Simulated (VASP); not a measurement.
Here is a VASP 6.6.1 calculation.

The input INCAR:

```
ALGO = Normal
EDIFF = 1E-6
ENCUT = 520
GGA = PE
ISIF = 2
ISMEAR = 0
ISPIN = 2
LASPH = T
LCHARG = F
LMAXMIX = 4
LORBIT = 11
LREAL = F
LWAVE = F
MAGMOM = 0 3 0 0
NBANDS = 29
NELM = 150
PREC = Accurate
SIGMA = 0.1
```

The input KPOINTS:

```
k-points
0
Gamma
  4 4 4
```

Contents of POSCAR:

```
BaCrO2
1.0
    4.0590000000      0.0000000000      0.0000000000
    0.0000000000      4.0590000000      0.0000000000
    0.0000000000      0.0000000000      4.0561704800
Ba Cr O
1 1 2
Direct
    0.5000000000      0.5000000000      0.5000000000
    0.0000000000      0.0000000000      0.0000000000
    0.5000000000      0.0000000000      0.0000000000
    0.0000000000      0.5000000000      0.0000000000
```

Potentials or basis: VASP PAW PBE potentials, release 64 (Ba_sv, Cr_pv, O).

The run is started by

```console
$ cat potpaw_PBE.64/Ba_sv/POTCAR potpaw_PBE.64/Cr_pv/POTCAR potpaw_PBE.64/O/POTCAR > POTCAR
$ mpirun -np 1 vasp_std > vasp.out
```

Estimate the site moments.

Ba +0.02; Cr +3.05; O +0.00 μB.

What does it give for the pressure?

-4.5 GPa.

Estimate the net moment.

3.42 μB per cell.

Stress tensor (GPa, compression positive):
```
-4.86  0.00  0.00
 0.00 -4.86  0.00
 0.00  0.00 -3.79
```

Caveat: the k points lie up to 0.39 Å⁻¹ apart; a cell with one magnetic atom can't hold antiferromagnetic order, which such compounds often take.

Timing: the PBE single point behind this (4 atoms in its input) took 50 s on one MPI rank of Intel Xeon 8481C. The host was shared with other jobs, which can slow a run.
